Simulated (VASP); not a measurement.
# BP in VASP: single point with PBE+D3(BJ)

Aim: the single point of BP with PBE+D3(BJ).

Everything below comes from runs of VASP 6.6.1. Logs are shortened: lines on timing, memory, paths and dates and some standing lists are left out, and cuts for length are marked.

### 1 The cell of the first run

The cell holds a slab with vacuum, 2 atoms: a = 3.206 Å, b = 3.206 Å, c = 21.320 Å, α = 90.00°, β = 90.00°, γ = 120.00°.

### 2 Single point, PBE+D3(BJ)

File INCAR:

```
SYSTEM = BP
ALGO     = Normal         ! electronic algorithm
DIPOL    = 0.5 0.5 0.646
EDIFF    = 1E-6           ! SCF threshold, eV
ENCUT    = 420            ! plane-wave cutoff, eV
GGA      = PE             ! functional
GGA_COMPAT= .FALSE.      
IDIPOL   = 3            
ISIF     = 2              ! what is computed and relaxed
ISMEAR   = 0              ! smearing method
IVDW     = 12             ! dispersion correction
LASPH    = .TRUE.         ! aspherical terms in the spheres
LCHARG   = .FALSE.        ! write CHGCAR
LDIPOL   = .TRUE.       
LREAL    = .FALSE.        ! projectors in reciprocal space
LWAVE    = .FALSE.        ! write WAVECAR
NBANDS   = 11             ! bands
NELM     = 120            ! most SCF steps
NELMDL   = -8           
PREC     = Accurate       ! precision mode
SIGMA    = 0.04           ! smearing width, eV
```

File KPOINTS:

```
k-points
0
G
  12 12 1
  0 0 0
```

File POSCAR:

```
BP
1.0
    3.2056406518      0.0000000000      0.0000000000
   -1.6028203259      2.7761662399      0.0000000000
    0.0000000000      0.0000000000     21.3200000000
B P
1 1
Direct
    0.3333333333      0.6666666667      0.6469622630
    0.0000000000      0.0000000000      0.6456382698
```

Potentials or basis: VASP PAW PBE potentials, release 64 (B, P).

On the command line:

```bash
$ cat potpaw_PBE.64/B/POTCAR potpaw_PBE.64/P/POTCAR > POTCAR
$ mpirun -np 1 vasp_std > vasp.out
```

OUTCAR:

```text
SYSTEM = BP
   EDIFF = 1E-6
   ENCUT = 420
   GGA = PE
   ISIF = 2
   ISMEAR = 0
   IVDW = 12
   LASPH = .TRUE.
   LREAL = .FALSE.
   NELM = 120
   NELMDL = -8
   PREC = Accurate
 IVDW          = 12

 ion  position               nearest neighbor table
   1  0.333  0.667  0.647-   2 1.85   2 1.85   2 1.85
   2  0.000  0.000  0.646-   1 1.85   1 1.85   1 1.85

  LATTYP: Found a hexagonal cell.
 ALAT       =     3.2056406518
 C/A-ratio  =     6.6507766515

  Lattice vectors:

 A1 = (   3.2056406518,   0.0000000000,   0.0000000000)
 A2 = (  -1.6028203259,   2.7761662399,   0.0000000000)
 A3 = (   0.0000000000,   0.0000000000,  21.3200000000)

Analysis of symmetry for initial positions (statically):
=====================================================================
 Subroutine PRICEL returns:
 Original cell was already a primitive cell.

 Routine SETGRP: Setting up the symmetry group for a
 hexagonal supercell.

 Subroutine GETGRP returns: Found  6 space group operations
 (whereof  6 operations were pure point group operations)
 out of a pool of 24 trial point group operations.

The static configuration has the point symmetry C_3v.

Analysis of symmetry for dynamics (positions and initial velocities):
=====================================================================
 Subroutine PRICEL returns:
 Original cell was already a primitive cell.

 Routine SETGRP: Setting up the symmetry group for a
 hexagonal supercell.

 Subroutine GETGRP returns: Found  6 space group operations
 (whereof  6 operations were pure point group operations)
 out of a pool of 24 trial point group operations.

The dynamic configuration has the point symmetry C_3v.

 Subroutine INISYM returns: Found  6 space group operations
 (whereof  6 operations are pure point group operations),
 and found     1 'primitive' translations

----------------------------------------------------------------------------------------

                                     Primitive cell

  volume of cell :     189.7350

  direct lattice vectors                    reciprocal lattice vectors
     3.205640652  0.000000000  0.000000000     0.311950124  0.180104488  0.000000000
    -1.602820326  2.776166240  0.000000000     0.000000000  0.360208977  0.000000000
     0.000000000  0.000000000 21.320000000     0.000000000  0.000000000  0.046904315

  length of vectors
     3.205640652  3.205640652 21.320000000     0.360208977  0.360208977  0.046904315

  position of ions in fractional coordinates (direct lattice)
     0.333333333  0.666666667  0.646962263
[... 88 lines left out ...]
   EFERMI_NEDOS =   21; number of points for ismear=-14 and -15
   IALGO  =     38    algorithm
   IMIX   =      4    mixing-type and parameters
     AMIX     =   0.40;   BMIX     =  1.00
     AMIX_MAG =   1.60;   BMIX_MAG =  1.00
  volume/ion in A,a.u.               =      94.87       640.20
  Fermi-wavevector in a.u.,A,eV,Ry     =   0.569800  1.076766  4.417429  0.324672
  Thomas-Fermi vector in A             =   1.609589
   LORBIT       =      0    0 simple, 1 ext, 2 COOP (PROOUT), +10 PAW based schemes
   GGA     = PE    functional components
   LHFCALC =     F    Hartree Fock is set to
   AEXX    =    0.0000 exact exchange contribution
   IVDW    =    12    specifies the selected vdW correction
   LEPSILON=     F    determine dielectric tensor
   LRPA    =     F    only Hartree local field effects (RPA)
 non-spin polarized calculation
 Gauss-broadening in eV      SIGMA  =   0.04
  energy-cutoff  :      420.00
  volume of cell :      189.74
 maximum number of plane-waves:      3791
 NGX is ok and might be reduce to    24
   NGX = 11   NGY = 11   NGZ = 71

 dipolmoment           0.000000      0.000000     -0.000000 electrons x Angstroem

 number of electron       8.0000001 magnetization

 dipolmoment           0.000000      0.000000      0.000585 electrons x Angstroem

 Free energy of the ion-electron system (eV)
  ---------------------------------------------------
  ext. energy  EPLUGINS =         0.00000000
  ---------------------------------------------------
  free energy    TOTEN  =       -12.16964553 eV

  energy without entropy =      -12.16964553  energy(sigma->0) =      -12.16964553

 E-fermi :  -3.3753     XC(G=0):  -2.0320

 val. band max:       -3.6095828279   @ k =   0.3333   0.3333   0.0000
 cond. band min:      -2.7076492049   @ k =   0.3333   0.3333   0.0000
 fundamental gap:      0.9019336230
 Fermi energy:        -3.3753454901

 k-point     1 :       0.0000    0.0000    0.0000
  band No.  band energies     occupation
      1     -17.3136      2.00000
      2      -7.7707      2.00000
      3      -5.2446      2.00000
      4      -5.2446      2.00000
      5       0.1489      0.00000
      6       1.0810      0.00000
      7       1.0810      0.00000
      8       1.2941      0.00000
      9       1.5505      0.00000
     10       2.0747      0.00000
     11       2.4386      0.00000
[... 239 lines left out ...]
 k-point    19 :       0.3333    0.3333    0.0000
  band No.  band energies     occupation
      1     -13.8617      2.00000
      2     -11.5168      2.00000
      3      -9.8827      2.00000
      4      -3.6096      2.00000
      5      -2.7076      0.00000
      6       2.7846      0.00000
      7       3.7235      0.00000
      8       4.9104      0.00000
      9       6.0435      0.00000
     10       7.0449      0.00000
     11       7.1440      0.00000

------------------------ aborting loop because EDIFF is reached ----------------------------------------

 vacuum level on the upper side and lower side of the slab       (xc-potential included)        -0.119        -0.128

 Edisp (eV)   -0.25729

 E8    (eV) :    -0.1012

  FORCE on cell =-STRESS in cart. coord.  units (eV):
  Direction    XX          YY          ZZ          XY          YZ          ZX
  --------------------------------------------------------------------------------------
  -------------------------------------------------------------------------------------
  Total      -0.04472    -0.04472    -0.00673     0.00000    -0.00000    -0.00000
  in kB      -0.37764    -0.37764    -0.05681     0.00000    -0.00000    -0.00000
  external pressure =       -0.27 kB  Pullay stress =        0.00 kB

 VOLUME and BASIS-vectors are now :
 -----------------------------------------------------------------------------
  energy-cutoff  :      420.00
  volume of cell :      189.74
      direct lattice vectors                 reciprocal lattice vectors
     3.205640652  0.000000000  0.000000000     0.311950124  0.180104488  0.000000000
    -1.602820326  2.776166240  0.000000000     0.000000000  0.360208977  0.000000000
     0.000000000  0.000000000 21.320000000     0.000000000  0.000000000  0.046904315

 POSITION                                       TOTAL-FORCE (eV/Angst)
 -----------------------------------------------------------------------------------
     -0.00000      1.85078     13.79324         0.000000      0.000000     -0.073620
      0.00000      0.00000     13.76501        -0.000000      0.000000      0.073620
 -----------------------------------------------------------------------------------
    total drift:                                0.000000     -0.000000      0.000076

  FREE ENERGIE OF THE ION-ELECTRON SYSTEM (eV)
  ---------------------------------------------------
  free  energy   TOTEN  =       -12.4269394822 eV

  energy  without entropy=      -12.4269394822  energy(sigma->0) =      -12.42693948

 vacuum level on the upper side and lower side of the slab         1.373         1.362
```

OSZICAR:

```text
N       E                     dE             d eps       ncg     rms          rms(c)
DAV:   1     0.410631064488E+02    0.41063E+02   -0.23556E+03   418   0.405E+02
DAV:   2    -0.911604639101E+01   -0.50179E+02   -0.44478E+02   603   0.912E+01
DAV:   3    -0.129807194864E+02   -0.38647E+01   -0.38577E+01   553   0.317E+01
[... 15 lines left out ...]
DAV:  19    -0.121695963517E+02   -0.89961E-04   -0.68434E-06   539   0.725E-03    0.226E-03
DAV:  20    -0.121696297258E+02   -0.33374E-04   -0.19187E-06   507   0.391E-03    0.121E-03
DAV:  21    -0.121696407738E+02   -0.11048E-04   -0.53008E-07   508   0.205E-03    0.424E-04
DAV:  22    -0.121696452555E+02   -0.44817E-05   -0.18849E-07   467   0.109E-03    0.247E-04
DAV:  23    -0.121696455291E+02   -0.27357E-06   -0.65201E-09   594   0.310E-04
   1 F= -.12426939E+02 E0= -.12426939E+02  d E =-.401185E-18
```

It took 44 s on 1 thread of Intel Xeon 8481C, shared host; peak memory 0.27 GiB.

What came out:

```
Free energy                : -12.4269 eV
Largest force              : 0.074 eV/Å
Band gap on the k mesh     : 0.90 eV
Dispersion energy per atom : -0.129 eV
```

Forces on the atoms (eV/Å):
```
B    0.000  0.000 -0.074
P    0.000  0.000  0.074
```
